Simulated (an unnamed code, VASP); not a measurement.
**One calculation of AgBr, two programs**

```xyz
2
Lattice="0.0000 2.8861 2.9438 2.8861 0.0000 2.9438 2.8861 2.8861 0.0000" Properties=species:S:1:pos:R:3 pbc="T T T"
Ag    2.8861    2.8861    2.9438
Br    0.0000    0.0000    0.0000
```

Change from the starting cell: zz strain of +2 %, PAW files.

Alike in both runs: task electric field gradients; functional PBE; k mesh 7 × 7 × 7; occupations fermi-dirac, width 0.03 eV; no spin polarisation.

|  | VASP | unnamed code |
| --- | --- | --- |
| version | VASP 6.6.1 | unnamed code |
| potentials or method | VASP PAW PBE potentials, release 64 (Ag, Br) | PAW with the unnamed code's default frozen-core files, scalar-relativistic |
| plane-wave cutoff (eV) | 400 | 420 |
| valence electrons in the cell | 18 | 26 |

The unnamed code gave:

| Quantity | Value |
| --- | --- |
| pressure (GPa) | 0.7 |
| traceless stress, the component that is largest in VASP (GPa) | -0.33 |
| size of Vzz on the site where it differs most (V/Å²) | 8.8 |

Question: What did VASP give for the same quantities?

Answer: Pressure (GPa): 0.4; traceless stress, the component that is largest in VASP (GPa): -0.33; size of Vzz on the site where it differs most (V/Å²): 10.4.

The functional is the same, so the differences come from potentials, cutoffs and numerics. VASP's potentials hold 18 valence electrons a cell and the unnamed code's 26, so a difference there can come from the potentials and not from the codes.

How long it took:

- unnamed code: 2.2 s of wall time on 1 thread of an Intel Xeon 6975P-C (Granite Rapids), started by `dft run input.yaml --threads 1 --pin off --max-ram 3072MiB --backend cpu --events-out ev --progress --plain --runs-dir out`.

Each run was timed once on a host shared with other jobs, which can slow it. A run may also have computed things that aren't shown. The unnamed code was a development build.
